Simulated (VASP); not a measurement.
Crystal: Ga2O3.

```xyz
10
Lattice="2.4987 1.4426 4.4835 -2.4987 1.4426 4.4835 0.0000 -2.8852 4.4835" Properties=species:S:1:pos:R:3 pbc="T T T"
Ga    0.0000    0.0000   11.5082
Ga    0.0000    0.0000    8.6678
Ga    0.0000    0.0000    1.9425
Ga    0.0000    0.0000    4.7829
O     0.7575    1.5732    5.6044
O     0.9837   -1.4426    5.6044
O    -1.7412   -0.1306    5.6044
O    -0.7575   -1.5732    7.8462
O     1.7412    0.1306    7.8462
O    -0.9837    1.4426    7.8462
```

- Program: VASP 6.6.1
- Task: relaxation of cell and atoms
- Functional: PBE
- Potentials or basis: VASP PAW PBE potentials, release 64 (Ga_d, O)
- Cutoff: 600 eV
- k mesh: 6 × 6 × 6
- Occupations: gaussian, width 0.02 eV
- Spin: no spin polarisation

At the start: pressure 8.7 GPa; volume 9.70 Å³/atom.

Q: Where does the relaxation end?

A: Over 8 steps the energy falls by 10.5 meV/atom and the volume is 10.10 Å³/atom (+4.1 %); space group R-3c (No. 167, to 0.1 Å) before and after.

The path:
| step | energy change (eV) | largest force (eV/Å) | pressure (GPa) | volume (Å³) |
| --- | --- | --- | --- | --- |
| 1 | 0.0000 | 0.0664 | 8.72 | 96.97 |
| 2 | -0.0291 | 0.0198 | -6.42 | 104.57 |
| 3 | -0.1044 | 0.0375 | -0.06 | 100.96 |
| 4 | -0.1044 | 0.0384 | 0.19 | 100.88 |
| 5 | -0.1047 | 0.0134 | 0.11 | 100.89 |
| 6 | -0.1048 | 0.0056 | 0.06 | 100.90 |
| 7 | -0.1048 | 0.0056 | 0.00 | 100.95 |
| 8 | -0.1048 | 0.0040 | 0.02 | 100.95 |

Final structure:
```
Ga O
1.0
     2.53201    1.46186    4.54566
    -2.53201    1.46186    4.54566
     0.00000   -2.92372    4.54566
Ga O
4 6
Cartesian
  0.0000 0.0000 11.6717
  0.0000 0.0000 8.7838
  0.0000 0.0000 1.9653
  0.0000 0.0000 4.8532
  0.7675 1.5944 5.6821
  0.9970 -1.4619 5.6821
  -1.7645 -0.1325 5.6821
  -0.7675 -1.5944 7.9549
  1.7645 0.1325 7.9549
  -0.9970 1.4619 7.9549
```

The PBE cell relaxation behind this (10 atoms in its input) took 14 min on one MPI rank of Intel Xeon Platinum 8488C (Sapphire Rapids). The command was `mpirun -np 1 vasp_std > vasp.out`. The host was shared with other jobs.
